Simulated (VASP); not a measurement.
# LiF in VASP: further runs

Runs on LiF. Level: PBE. Tasks: single point.

Everything below comes from runs of VASP 6.6.1. Logs are shortened: lines on timing, memory, paths and dates and some standing lists are left out, and cuts for length are marked.

### 1 The cell of the first run

The structure is tetragonal, space group I4/mcm (No. 140). The conventional cell has a = 6.617 Å, b = 6.617 Å, c = 4.037 Å, α = 90.00°, β = 90.00°, γ = 90.00°. Within 2.5 Å of Li (site symmetry m2m) lie 5 F at 1.90 to 2.02 Å. Within 2.5 Å of F (site symmetry m2m) lie 5 Li at 1.90 to 2.02 Å.

### 2 Single point, PBE

File INCAR:

```
  PREC = Accurate
  ENCUT = 520
  EDIFF = 1E-6
  ISMEAR = 0
  SIGMA = 0.1
  LREAL = F
  LASPH = T
  NELM = 80
  ALGO = Normal
  ISIF = 2
  LWAVE = F
  LCHARG = F
  GGA = PE
  NBANDS = 30
```

File KPOINTS:

```
Automatic mesh
0
Gamma
  4 4 4
```

File POSCAR:

```
LiF
1.0
    0.0000000000      0.0000000000      4.0366216057
   -3.3085077793      3.3085077793      2.0183108029
   -3.3085077793     -3.3085077793      2.0183108029
Li F
4 4
Direct
    0.6463680574      0.2072638851      0.5000000000
    0.1463680574      0.5000000000      0.2072638851
    0.8536319426      0.5000000000      0.7927361149
    0.3536319426      0.7927361149      0.5000000000
    0.1502575512      0.1994848976      0.5000000000
    0.8497424488      0.8005151024      0.5000000000
    0.6502575512      0.5000000000      0.1994848976
    0.3497424488      0.5000000000      0.8005151024
```

Potentials or basis: VASP PAW PBE potentials, release 64 (Li_sv, F).

On the command line:

```sh
> cat potpaw_PBE.64/Li_sv/POTCAR potpaw_PBE.64/F/POTCAR > POTCAR
> mpirun -np 1 vasp_std > vasp.out
```

OUTCAR:

```text
PREC = Accurate
   ENCUT = 520
   EDIFF = 1E-6
   ISMEAR = 0
   LREAL = F
   LASPH = T
   NELM = 80
   ISIF = 2
   GGA = PE

 ion  position               nearest neighbor table
   1  0.646  0.207  0.500-   6 1.90   7 1.96   8 1.96   5 2.02   5 2.02
   2  0.146  0.500  0.207-   8 1.90   6 1.96   5 1.96   7 2.02   7 2.02
   3  0.854  0.500  0.793-   7 1.90   6 1.96   5 1.96   8 2.02   8 2.02
   4  0.354  0.793  0.500-   5 1.90   7 1.96   8 1.96   6 2.02   6 2.02
   5  0.150  0.199  0.500-   4 1.90   3 1.96   2 1.96   1 2.02   1 2.02
   6  0.850  0.801  0.500-   1 1.90   2 1.96   3 1.96   4 2.02   4 2.02
   7  0.650  0.500  0.199-   3 1.90   1 1.96   4 1.96   2 2.02   2 2.02
   8  0.350  0.500  0.801-   2 1.90   1 1.96   4 1.96   3 2.02   3 2.02

  LATTYP: Found a body centered tetragonal cell.
 ALAT       =     6.6170155586
 C/A-ratio  =     0.6100365898

  Lattice vectors:

 A1 = (  -3.3085077793,   3.3085077793,  -2.0183108028)
 A2 = (   3.3085077793,  -3.3085077793,  -2.0183108029)
 A3 = (  -3.3085077793,  -3.3085077793,   2.0183108029)

Analysis of symmetry for initial positions (statically):
=====================================================================
 Subroutine PRICEL returns:
 Original cell was already a primitive cell.

 Routine SETGRP: Setting up the symmetry group for a
 body centered tetragonal supercell.

 Subroutine GETGRP returns: Found 16 space group operations
 (whereof  8 operations were pure point group operations)
 out of a pool of 16 trial point group operations.

The static configuration has the point symmetry C_4h.
 The point group associated with its full space group is D_4h.

Analysis of symmetry for dynamics (positions and initial velocities):
=====================================================================
 Subroutine PRICEL returns:
 Original cell was already a primitive cell.

 Routine SETGRP: Setting up the symmetry group for a
 body centered tetragonal supercell.

 Subroutine GETGRP returns: Found 16 space group operations
 (whereof  8 operations were pure point group operations)
 out of a pool of 16 trial point group operations.

The dynamic configuration has the point symmetry C_4h.
 The point group associated with its full space group is D_4h.

 Subroutine INISYM returns: Found 16 space group operations
 (whereof  8 operations are pure point group operations),
 and found     1 'primitive' translations

----------------------------------------------------------------------------------------

                                     Primitive cell

  volume of cell :      88.3715

  direct lattice vectors                    reciprocal lattice vectors
     0.000000000  0.000000000  4.036621606     0.151125533  0.000000000  0.247731915
    -3.308507779  3.308507779  2.018310803    -0.151125533  0.151125533  0.000000000
    -3.308507779 -3.308507779  2.018310803    -0.151125533 -0.151125533  0.000000000

  length of vectors
     4.036621606  5.095686995  5.095686995     0.290189642  0.213723778  0.213723778

  position of ions in fractional coordinates (direct lattice)
     0.646368057  0.207263885  0.500000000
     0.146368057  0.500000000  0.207263885
     0.853631943  0.500000000  0.792736115
     0.353631943  0.792736115  0.500000000
     0.150257551  0.199484898  0.500000000
     0.849742449  0.800515102  0.500000000
     0.650257551  0.500000000  0.199484898
     0.349742449  0.500000000  0.800515102

  ion indices of the primitive-cell ions
   primitive index   ion index
                 1           1
                 2           2
                 3           3
                 4           4
                 5           5
                 6           6
                 7           7
                 8           8

----------------------------------------------------------------------------------------

 KPOINTS: Automatic mesh

Automatic generation of k-mesh.
 Grid dimensions read from file:
 generate k-points for:    4    4    4

 Generating k-lattice:

[... 56 lines left out ...]
     30      13.8139      0.00000

 k-point     3 :       0.5000    0.0000    0.0000
  band No.  band energies     occupation
      1     -43.6249      2.00000
      2     -43.6249      2.00000
      3     -43.6108      2.00000
      4     -43.6108      2.00000
      5     -22.1807      2.00000
      6     -22.1807      2.00000
[... 22 lines left out ...]
     29      13.7558      0.00000
     30      13.7558      0.00000

 k-point     4 :       0.0000    0.2500    0.0000
  band No.  band energies     occupation
      1     -43.6573      2.00000
      2     -43.6170      2.00000
      3     -43.6009      2.00000
      4     -43.6007      2.00000
      5     -22.3947      2.00000
      6     -22.1332      2.00000
[... 22 lines left out ...]
     29      13.5486      0.00000
     30      13.9922      0.00000

 k-point     5 :       0.5000    0.2500    0.0000
  band No.  band energies     occupation
      1     -43.6264      2.00000
      2     -43.6233      2.00000
      3     -43.6110      2.00000
      4     -43.6108      2.00000
      5     -22.1899      2.00000
      6     -22.1712      2.00000
[... 22 lines left out ...]
     29      13.3661      0.00000
     30      14.0954      0.00000
[... 163 lines left out ...]
     29      13.3423      0.00000
     30      13.9924      0.00000

 k-point    11 :       0.0000    0.5000    0.2500
  band No.  band energies     occupation
      1     -43.6444      2.00000
      2     -43.6235      2.00000
      3     -43.6113      2.00000
      4     -43.5965      2.00000
      5     -22.3223      2.00000
      6     -22.1700      2.00000
[... 22 lines left out ...]
     29      13.5756      0.00000
     30      14.8094      0.00000

 k-point    12 :       0.5000   -0.2500    0.2500
  band No.  band energies     occupation
      1     -43.6248      2.00000
      2     -43.6248      2.00000
      3     -43.6111      2.00000
      4     -43.6111      2.00000
      5     -22.1799      2.00000
      6     -22.1799      2.00000
[... 22 lines left out ...]
     29      13.4256      0.00000
     30      13.4256      0.00000

 k-point    13 :       0.0000    0.5000    0.5000
  band No.  band energies     occupation
      1     -43.6333      2.00000
      2     -43.6235      2.00000
      3     -43.6235      2.00000
      4     -43.5955      2.00000
      5     -22.2454      2.00000
      6     -22.1692      2.00000
[... 22 lines left out ...]
     29      14.0267      0.00000
     30      14.6118      0.00000

------------------------ aborting loop because EDIFF is reached ----------------------------------------

  FORCE on cell =-STRESS in cart. coord.  units (eV):
  Direction    XX          YY          ZZ          XY          YZ          ZX
  --------------------------------------------------------------------------------------
  -------------------------------------------------------------------------------------
  Total       -0.1183079     -0.1183079     -0.2216221      0.0000000      0.0000000      0.0000000
  in kB       -2.1449242     -2.1449242     -4.0180118      0.0000000      0.0000000      0.0000000
  external PRESSURE =      -2.7692867 kB  Pullay stress =       0.0000000 kB

 VOLUME and BASIS-vectors are now :
 -----------------------------------------------------------------------------
  energy-cutoff  :      520.00
  volume of cell :       88.37
      direct lattice vectors                 reciprocal lattice vectors
     0.000000000  0.000000000  4.036621606     0.151125533  0.000000000  0.247731915
    -3.308507779  3.308507779  2.018310803    -0.151125533  0.151125533  0.000000000
    -3.308507779 -3.308507779  2.018310803    -0.151125533 -0.151125533  0.000000000

 POSITION                                       TOTAL-FORCE (eV/Angst)
 -----------------------------------------------------------------------------------
     -2.33999     -0.96852      4.03662        -0.000731      0.000731      0.000000
     -2.33999      0.96852      2.01831        -0.000731     -0.000731      0.000000
     -4.27703     -0.96852      6.05493         0.000731      0.000731     -0.000000
     -4.27703      0.96852      4.03662         0.000731     -0.000731     -0.000000
     -2.31425     -0.99426      2.01831        -0.002384      0.002384      0.000000
     -4.30276      0.99426      6.05493         0.002384     -0.002384     -0.000000
     -2.31425      0.99426      4.03662        -0.002384     -0.002384      0.000000
     -4.30276     -0.99426      4.03662         0.002384      0.002384     -0.000000
 -----------------------------------------------------------------------------------
    total drift:                                0.000000      0.000000     -0.000001

  FREE ENERGIE OF THE ION-ELECTRON SYSTEM (eV)
  ---------------------------------------------------
  free  energy   TOTEN  =       -38.3846874367 eV

  energy  without entropy=      -38.3846874367  energy(sigma->0) =      -38.38468744
```

Wall time 18 s (1 thread of Intel Xeon 6975P-C (Granite Rapids), shared host); peak memory 0.2 GiB.

What came out:

| Property | Result |
| --- | --- |
| Free energy | -38.3847 eV |
| Largest force | 0.003 eV/Å |
| Band gap on the k mesh | 6.90 eV |

Forces on the atoms (eV/Å):
```
Li  -0.001  0.001  0.000
Li  -0.001 -0.001  0.000
Li   0.001  0.001  0.000
Li   0.001 -0.001  0.000
F   -0.002  0.002  0.000
F    0.002 -0.002  0.000
F   -0.002 -0.002  0.000
F    0.002  0.002  0.000
```

Caveat: the k points lie up to 0.46 Å⁻¹ apart; the cutoff is under 1.25 times the usual one of these potentials, so pressure, stress and relaxed cells hold a basis-set (Pulay) error. A k mesh can miss the band edges.

### 3 Single point, PBE

File INCAR:

```
SYSTEM = LiF
PREC = Accurate
ENCUT = 520
EDIFF = 1E-7
ISMEAR = 0
SIGMA = 0.1
LREAL = .False.
LASPH = .True.
NELM = 80
ALGO = Normal
ISIF = 2
LWAVE = .False.
LCHARG = .True.
GGA = PE
LELF = .True.
LVHAR = .True.
NBANDS = 30
```

File KPOINTS:

```
Automatic mesh
0
Gamma
  4 4 4
  0 0 0
```

File POSCAR:

```
LiF
1.0
    0.0028594668     -0.0009293826      4.0242587023
   -3.3370468720      3.3037907045      2.0092723642
   -3.3271459462     -3.2955645391      2.0107847326
Li F
4 4
Direct
    0.6461745042      0.2071444204      0.5004118929
    0.1451644055      0.5021250461      0.2073559097
    0.8547184518      0.4980080275      0.7926436943
    0.3538820269      0.7927741742      0.4995443829
    0.1497790627      0.1995390537      0.5008976458
    0.8501885266      0.8005339265      0.4991628531
    0.6488554393      0.5026477316      0.1996805274
    0.3512375831      0.4972276200      0.8003030940
```

Potentials or basis: VASP PAW PBE potentials, release 64 (Li_sv, F).

On the command line:

```sh
> cat potpaw_PBE.64/Li_sv/POTCAR potpaw_PBE.64/F/POTCAR > POTCAR
> mpirun -np 1 vasp_std > vasp.out
```

Run time: 54 s. Hardware: 1 thread of Intel Xeon 6975P-C (Granite Rapids), shared host; peak memory 0.23 GiB.

It converged, with:

* Free energy: -38.3847 eV
* Largest force: 0.006 eV/Å
* Band gap on the k mesh: 6.91 eV

Forces on the atoms (eV/Å):
```
Li  -0.003 -0.002  0.000
Li   0.005 -0.004  0.001
Li  -0.002  0.002 -0.001
Li   0.000  0.003  0.000
F   -0.001  0.001  0.000
F    0.004 -0.002  0.000
F    0.000 -0.003  0.000
F   -0.003  0.005  0.000
```

Levels at points of the mesh, in eV from the valence-band top:
```csv
k point,band 18,band 19,band 20,band 21,band 22,band 23
"(0.00, 0.00, 0.00)",-0.25,-0.24,0.00,6.91,12.12,12.23
"(0.50, 0.00, 0.00)",-0.39,-0.14,-0.14,9.52,9.55,11.80
"(0.00, 0.50, 0.00)",-0.35,-0.34,-0.22,7.91,10.19,12.78
"(0.50, 0.50, 0.00)",-0.39,-0.14,-0.13,9.51,9.54,11.76
"(0.00, 0.00, 0.50)",-0.36,-0.33,-0.23,7.91,10.20,12.77
"(0.50, 0.00, 0.50)",-0.39,-0.13,-0.13,9.51,9.53,11.76
"(0.00, 0.50, 0.50)",-0.67,-0.66,-0.36,8.85,11.02,11.10
"(0.50, 0.50, 0.50)",-0.39,-0.14,-0.13,9.52,9.55,11.80
```

Caveat: the k points lie up to 0.46 Å⁻¹ apart; the cutoff is under 1.25 times the usual one of these potentials, so pressure, stress and relaxed cells hold a basis-set (Pulay) error. A k mesh can miss the band edges.

### 4 Single point, PBE

File INCAR:

```
PREC = Accurate
ENCUT = 520
EDIFF = 1E-6
ISMEAR = 0
SIGMA = 0.1
LREAL = Auto
LASPH = T
NELM = 60
ALGO = Normal
ISIF = 2
LWAVE = F
LCHARG = F
GGA = PE
NBANDS = 54
```

File KPOINTS:

```
Automatic mesh
0
Gamma
  4 4 4
```

File POSCAR:

```
LiF
1.0
    6.6168376202      0.0000000000      0.0000000000
    0.0000000000      6.6168376202      0.0000000000
    0.0000000000      0.0000000000      4.0466978608
Li F
8 8
Direct
    0.6462666984      0.8537333016      0.9997756451
    0.6462666984      0.1462666984      0.4997756451
    0.3537333016      0.8537333016      0.4997756451
    0.3537333016      0.1462666984      0.9997756451
    0.1462666984      0.3537333016      0.5002243549
    0.8537333016      0.6462666984      0.5002243549
    0.1462666984      0.6462666984      0.0002243549
    0.8537333016      0.3537333016      0.0002243549
    0.6501799105      0.8498200895      0.4999621821
    0.3498200895      0.1501799105      0.4999621821
    0.6501799105      0.1501799105     -0.0000378179
    0.3498200895      0.8498200895     -0.0000378179
    0.1501799105      0.3498200895      1.0000378179
    0.1501799105      0.6501799105      0.5000378179
    0.8498200895      0.3498200895      0.5000378179
    0.8498200895      0.6501799105      1.0000378179
```

On the command line:

```sh
> cat potpaw_PBE.64/Li_sv/POTCAR potpaw_PBE.64/F/POTCAR > POTCAR
> mpirun -np 1 vasp_std > vasp.out
```

Run time: 2.3 min. Hardware: 1 thread of Intel Xeon 6975P-C (Granite Rapids), shared host; peak memory 0.3 GiB.

The run converged. Its results:

```yaml
Free_energy: -76.7693 eV
Largest_force: 0.005 eV/Å
Band_gap_on_the_k_mesh: 6.89 eV
```

Forces on the atoms (eV/Å):
```
Li   0.003 -0.003  0.002
Li   0.003  0.003  0.002
Li  -0.003 -0.003  0.002
Li  -0.003  0.003  0.002
Li   0.003 -0.003 -0.002
Li  -0.003  0.003 -0.002
Li   0.003  0.003 -0.002
Li  -0.003 -0.003 -0.002
F    0.003 -0.003  0.000
F   -0.003  0.003  0.000
F    0.003  0.003  0.000
F   -0.003 -0.003  0.000
F    0.003 -0.003  0.000
F    0.003  0.003  0.000
F   -0.003 -0.003  0.000
F   -0.003  0.003  0.000
```

Levels at points of the mesh, in eV from the valence-band top:
```tsv
k point	band 38	band 39	band 40	band 41	band 42	band 43
(0.00, 0.00, 0.00)	-0.27	-0.27	0.00	6.89	8.85	11.06
(0.50, 0.00, 0.00)	-0.38	-0.23	-0.23	7.72	7.72	11.36
(0.50, 0.50, 0.00)	-0.35	-0.25	-0.25	7.90	7.90	10.18
(0.00, 0.00, 0.50)	-0.17	-0.17	-0.17	9.32	9.32	10.30
(0.50, 0.00, 0.50)	-0.15	-0.15	-0.15	9.50	9.50	9.50
(0.50, 0.50, 0.50)	-0.14	-0.14	-0.14	9.36	9.36	9.36
```

Caveat: the cutoff is under 1.25 times the usual one of these potentials, so pressure, stress and relaxed cells hold a basis-set (Pulay) error. A k mesh can miss the band edges.

### 5 Single point, PBE

File INCAR:

```
PREC     = Accurate       # precision mode
ENCUT    = 520            # plane-wave cutoff, eV
EDIFF    = 1E-7           # SCF threshold, eV
ISMEAR   = 0              # smearing method
SIGMA    = 0.02           # smearing width, eV
LREAL    = F              # projectors in reciprocal space
LASPH    = T              # aspherical terms in the spheres
NELM     = 80             # most SCF steps
ALGO     = Normal         # electronic algorithm
ISIF     = 2              # what is computed and relaxed
LWAVE    = F              # write WAVECAR
LCHARG   = F              # write CHGCAR
GGA      = PE             # functional
NBANDS   = 30             # bands
```

File KPOINTS:

```
Automatic mesh
0
Gamma
  8 8 8
```

File POSCAR:

```
LiF
1.0
   -3.3085077793      3.3085077793      2.0183108029
    3.3085077793     -3.3085077793      2.0183108029
    3.3085077793      3.3085077793     -2.0183108029
Li F
4 4
Direct
    0.8536319426      0.6463680574      0.5000000000
    0.6463680574      0.1463680574      0.7927361149
    0.3536319426      0.8536319426      0.2072638851
    0.1463680574      0.3536319426      0.5000000000
    0.3497424488      0.1502575512      0.5000000000
    0.6502575512      0.8497424488      0.5000000000
    0.1502575512      0.6502575512      0.8005151024
    0.8497424488      0.3497424488      0.1994848976
```

On the command line:

```sh
> cat potpaw_PBE.64/Li_sv/POTCAR potpaw_PBE.64/F/POTCAR > POTCAR
> mpirun -np 1 vasp_std > vasp.out
```

Wall time 1.8 min (1 thread of Intel Xeon 6975P-C (Granite Rapids), shared host); peak memory 0.29 GiB.

It converged, with:

* Free energy: -38.3849 eV
* Largest force: 0.004 eV/Å
* Band gap on the k mesh: 6.90 eV

Forces in eV/Å, atoms in the order of the input:
```
Li  -0.001  0.001  0.000
Li  -0.001 -0.001  0.000
Li   0.001  0.001  0.000
Li   0.001 -0.001  0.000
F   -0.003  0.003  0.000
F    0.003 -0.003  0.000
F   -0.003 -0.003  0.000
F    0.003  0.003  0.000
```

Levels at points of the mesh, in eV from the valence-band top:
```
           k point  band 17  band 18  band 19  band 20  band 21  band 22  band 23  band 24
(0.00, 0.00, 0.00)    -0.41    -0.26    -0.26     0.00     6.90    12.19    12.19    13.30
(0.50, 0.00, 0.00)    -0.41    -0.41    -0.15    -0.15     9.52     9.52    11.78    11.78
(0.50, 0.50, 0.00)    -0.66    -0.36    -0.35    -0.24     7.91    10.20    12.80    14.01
(0.50, 0.50, 0.50)    -0.71    -0.67    -0.67    -0.37     8.86    11.08    11.08    12.29
```

Caveat: the cutoff is under 1.25 times the usual one of these potentials, so pressure, stress and relaxed cells hold a basis-set (Pulay) error.

### 6 Overview

| cell | k mesh | smearing | gap on the mesh (eV) |
| --- | --- | --- | --- |
| a = 4.037, b = 5.096, c = 5.096 Å, angles 81.0, 66.7, 66.7°, 8 atoms, atomic positions A | 4 × 4 × 4 | gaussian 0.1 eV | 6.90 |
| a = 4.024, b = 5.108, c = 5.096 Å, angles 80.6, 66.8, 66.9°, 8 atoms, atomic positions B | 4 × 4 × 4 | gaussian 0.1 eV | 6.91 |
| a = 6.617, b = 6.617, c = 4.047 Å, 16 atoms, atomic positions C | 4 × 4 × 4 | gaussian 0.1 eV | 6.89 |
| a = 5.096 Å, angles 99.0, 99.0, 133.3°, 8 atoms, atomic positions A | 8 × 8 × 8 | gaussian 0.02 eV | 6.90 |

Alike in all rows: task single point; level PBE; potentials or basis VASP PAW PBE potentials, release 64 (Li_sv, F); no spin polarisation; cutoff (eV) 520.

Caveats: some runs use coarse meshes; the cutoff is under 1.25 times the usual one of these potentials, so pressure, stress and relaxed cells hold a basis-set (Pulay) error.

Total energies depend on the potentials used, so only differences within one code and one set of settings carry meaning.
